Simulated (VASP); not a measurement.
Wanted: the native input for a VASP 6.6.1 run.

| Quantity | Value |
| --- | --- |
| Task | single point |
| Functional | r2SCAN |
| Potentials or basis | VASP PAW PBE potentials, release 64 (Te, Mo_sv) |
| Cutoff | 550 eV |
| k mesh | 9 × 9 × 2 |
| Occupations | gaussian, width 0.02 eV |
| Spin | no spin polarisation |
| Dipole correction | no |
| Further INCAR settings | ALGO = Normal; EDIFF = 1e-06; NBANDS = 35 |

Crystal: Te2Mo.

```
CELL_PARAMETERS angstrom
3.56338 0.00000 0.00000
-1.78169 3.08598 0.00000
0.00000 0.00000 14.72781
ATOMIC_POSITIONS crystal
Te 0.33333 0.66667 0.62849
Te 0.66667 0.33333 0.12849
Te 0.33333 0.66667 0.87151
Te 0.66667 0.33333 0.37151
Mo 0.33333 0.66667 0.25000
Mo 0.66667 0.33333 0.75000
```

One way to write it, as run:

POSCAR

```
Te2Mo
1.0
    3.5633803268      0.0000000000      0.0000000000
   -1.7816901634      3.0859778864      0.0000000000
    0.0000000000      0.0000000000     14.7278085401
Te Mo
4 2
Direct
    0.3333333333      0.6666666667      0.6284871759
    0.6666666667      0.3333333333      0.1284871759
    0.3333333333      0.6666666667      0.8715128241
    0.6666666667      0.3333333333      0.3715128241
    0.3333333333      0.6666666667      0.2500000000
    0.6666666667      0.3333333333      0.7500000000
```

INCAR.step1

```
SYSTEM = Te2Mo
PREC = Accurate ; ENCUT = 550
ISMEAR = 0 ; SIGMA = 0.02
LREAL = .False. ; LASPH = .True.
NELM = 120 ; NBANDS = 35
GGA = PE ; ALGO = Normal
EDIFF = 1E-5 ; LWAVE = .True.
LCHARG = .False. ; GGA_COMPAT = .False.
```

INCAR.step2

```
SYSTEM = Te2Mo
PREC = Accurate ; ENCUT = 550
EDIFF = 1E-6 ; ISMEAR = 0
SIGMA = 0.02 ; LREAL = .False.
LASPH = .True. ; NELM = 120
ALGO = Normal ; ISIF = 2
LWAVE = .False. ; LCHARG = .False.
METAGGA = R2SCAN ; LMIXTAU = .True.
NBANDS = 35 ; ISTART = 1
GGA_COMPAT = .False.
```

KPOINTS

```
regular mesh
0
Gamma
  9 9 2
  0 0 0
```

Potentials or basis: VASP PAW PBE potentials, release 64 (Te, Mo_sv).

The run is started by

```sh
$ cat potpaw_PBE.64/Te/POTCAR potpaw_PBE.64/Mo_sv/POTCAR > POTCAR
$ cp INCAR.step1 INCAR
$ mpirun -np 1 vasp_std > vasp.out
$ cp INCAR.step2 INCAR
$ mpirun -np 1 vasp_std > vasp.out
```

It gave:

| Item | Value |
| --- | --- |
| Pressure | 0.1 GPa |
| Largest force | 0.026 eV/Å |
| Band gap on the k mesh | 1.05 eV (least direct gap 1.06 eV) |

Caveat: the PAW data sets were made with another functional, which shifts forces and pressure a little; spin-orbit coupling is left out, which moves the levels of the heavy elements.

Run time: 8 min on 1 thread of Oxide Virtual Turin-like Processor, on a shared host, peak memory 0.36 GiB.
